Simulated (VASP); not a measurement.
FeW7Se16, 24 atoms in the cell. The typed cell holds 24 atoms: a = 6.580 Å, b = 6.580 Å, c = 12.970 Å, α = 90.00°, β = 90.00°, γ = 120.00°. 

| Property | Result |
| --- | --- |
| Program | VASP 6.6.1 |
| Task | single point |
| Functional | PBEsol |
| Potentials or basis | VASP PAW PBE potentials, release 64 (Fe, W_sv, Se) |
| Cutoff | 520 eV |
| k mesh | 3 × 3 × 2 |
| Occupations | gaussian, width 0.05 eV |
| Spin | collinear spin, ferromagnetic start |
| Starting moments | [3.46, 0.0, 0.0, -0.03, 0.01, 0.01, 0.01, 0.01, 0.0, 0.0, 0.0, 0.0, -0.03, -0.02, -0.02, -0.01, 0.0, 0.0, 0.0, 0.0, -0.03, -0.02, -0.02, -0.01] μB |
| Fixed moment | 3 μB |
| Hubbard terms | Fe d U = 4.0 eV |
| Dipole correction | no |
| Further INCAR settings | LREAL = Auto; ALGO = Normal; EDIFF = 1e-06; NBANDS = 123 |

Potentials or basis: VASP PAW PBE potentials, release 64 (Fe, W_sv, Se).

Command:

```bash
$ cat potpaw_PBE.64/Fe/POTCAR potpaw_PBE.64/W_sv/POTCAR potpaw_PBE.64/Se/POTCAR > POTCAR
$ mpirun -np 1 vasp_std > vasp.out
```

Hardware: 1 × NVIDIA H100 80GB with 1 thread of AMD EPYC 7R13 Processor (Zen 3), on a shared host.

Question: Estimate the wall time of this run.

Answer: Run time: 16 min on 1 × NVIDIA H100 80GB with 1 thread of AMD EPYC 7R13 Processor (Zen 3) (shared host), peak memory 2 GiB. Counts: scf iterations 29, k points 10.
